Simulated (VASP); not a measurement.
**SiO2: relaxation of the atoms with PBE**

SiO2:

```
Si O
1.0
    -4.50525    4.50525    2.63651
     4.50525   -4.50525    2.63651
     4.25548    4.75503   -2.49034
Si O
4 8
Direct
  0.17338 0.18447 0.35377
  0.82849 0.18221 0.01109
  0.17151 0.81779 0.98891
  0.82662 0.81553 0.64623
  0.50000 0.50000 0.50000
  0.00000 0.50000 0.00000
  0.50000 0.00000 0.00000
  0.00000 0.00000 0.50000
  0.00136 0.23213 0.23071
  0.81133 0.99793 0.81342
  0.18867 0.00207 0.18658
  0.99864 0.76787 0.76929
```

This cell differs from its parent crystal: shear of c along a, cell held: +6.0 %.

* Program: VASP 6.6.1
* Task: relaxation of the atoms
* Functional: PBE
* Potentials or basis: VASP PAW PBE potentials, release 64 (Si, O)
* Cutoff: 520 eV
* k mesh: 6 × 6 × 6
* Occupations: gaussian, width 0.02 eV
* Spin: no spin polarisation
* Dipole correction: no
* Further INCAR settings: ALGO = Normal; EDIFF = 1e-07; IBRION = 2; EDIFFG = -0.008; NSW = 60

```
Energy gained by relaxing    : 2.0 meV/atom
Ionic steps                  : 31
Pressure after relaxing      : -1.5 GPa
Largest force after relaxing : 0.004 eV/Å
Band gap on the k mesh       : 5.30 eV (least direct gap 5.31 eV)
```

Forces in eV/Å, atoms in the order of the input:
```
Si   0.002  0.004 -0.002
Si   0.001 -0.002 -0.001
Si  -0.001  0.002  0.001
Si  -0.002 -0.004  0.002
O    0.000  0.000  0.000
O    0.000  0.000  0.000
O    0.000  0.000  0.000
O    0.000  0.000  0.000
O    0.000 -0.002  0.000
O    0.001  0.000  0.000
O   -0.001  0.000  0.000
O    0.000  0.002  0.000
```

Stress tensor (GPa, compression positive):
```
-0.25  0.00 -0.71
 0.00 -2.79 -0.80
-0.71 -0.80 -1.35
```

Step by step:
```tsv
step	energy change (eV)	largest force (eV/Å)	pressure (GPa)
1	0.0000	0.6673	-0.85
2	0.0252	1.0547	-0.98
3	-0.0153	0.0734	-0.93
4	-0.0161	0.0814	-0.95
5	-0.0164	0.1635	-0.99
6	-0.0166	0.1606	-1.00
7	-0.0171	0.1511	-1.02
8	-0.0181	0.1319	-1.06
9	-0.0194	0.1802	-1.16
10	-0.0194	0.3298	-1.35
11	-0.0199	0.2533	-1.25
12	-0.0207	0.2019	-1.28
13	-0.0220	0.0817	-1.38
14	-0.0221	0.0824	-1.42
15	-0.0222	0.0767	-1.42
16	-0.0226	0.0640	-1.42
17	-0.0231	0.0594	-1.41
18	-0.0231	0.0682	-1.41
19	-0.0234	0.0410	-1.41
20	-0.0235	0.0305	-1.41
21	-0.0235	0.0320	-1.41
22	-0.0235	0.0273	-1.41
23	-0.0236	0.0397	-1.42
24	-0.0236	0.0338	-1.43
25	-0.0237	0.0242	-1.44
26	-0.0236	0.0648	-1.47
27	-0.0237	0.0304	-1.45
28	-0.0238	0.0139	-1.46
29	-0.0238	0.0164	-1.46
30	-0.0238	0.0098	-1.46
31	-0.0238	0.0043	-1.46
```

Final structure:
```
CELL_PARAMETERS angstrom
-4.50525 4.50525 2.63651
4.50525 -4.50525 2.63651
4.25548 4.75503 -2.49034
ATOMIC_POSITIONS crystal
Si 0.17258 0.18748 0.35395
Si 0.83013 0.18399 0.01490
Si 0.16987 0.81601 0.98510
Si 0.82742 0.81252 0.64605
O 0.50000 0.50000 0.50000
O 0.00000 0.50000 0.00000
O 0.50000 0.00000 0.00000
O 0.00000 0.00000 0.50000
O 0.00180 0.23832 0.23637
O 0.81691 0.99671 0.82022
O 0.18309 0.00329 0.17978
O 0.99820 0.76168 0.76363
```

Levels at points of the mesh, in eV from the valence-band top:
```tsv
k point	band 29	band 30	band 31	band 32	band 33	band 34	band 35	band 36
(0.00, 0.00, 0.00)	-0.86	-0.62	-0.03	-0.02	5.30	8.09	8.39	8.52
(0.50, 0.00, 0.00)	-1.06	-0.81	-0.49	-0.25	7.40	7.67	8.42	8.65
(0.00, 0.50, 0.00)	-1.04	-0.81	-0.60	-0.31	7.51	7.63	8.49	8.57
(0.50, 0.50, 0.00)	-0.45	-0.41	-0.36	-0.22	6.46	6.82	8.39	8.66
(0.00, 0.00, 0.50)	-0.44	-0.42	-0.35	-0.22	6.47	6.82	8.40	8.66
(0.50, 0.00, 0.50)	-1.05	-0.70	-0.66	-0.31	7.45	7.70	8.50	8.73
(0.00, 0.50, 0.50)	-1.09	-0.71	-0.55	-0.26	7.33	7.74	8.59	8.66
(0.50, 0.50, 0.50)	-0.95	-0.22	-0.02	0.00	7.21	7.40	7.58	8.05
```

It took 32 min on 8 MPI ranks on AMD EPYC 9R45 (Zen 5), with other jobs on the host, peak memory 0.89 GiB a rank.

Caveat: the cell differs from its parent crystal (shear of c along a, cell held: +6.0 %). A k mesh can miss the band edges.
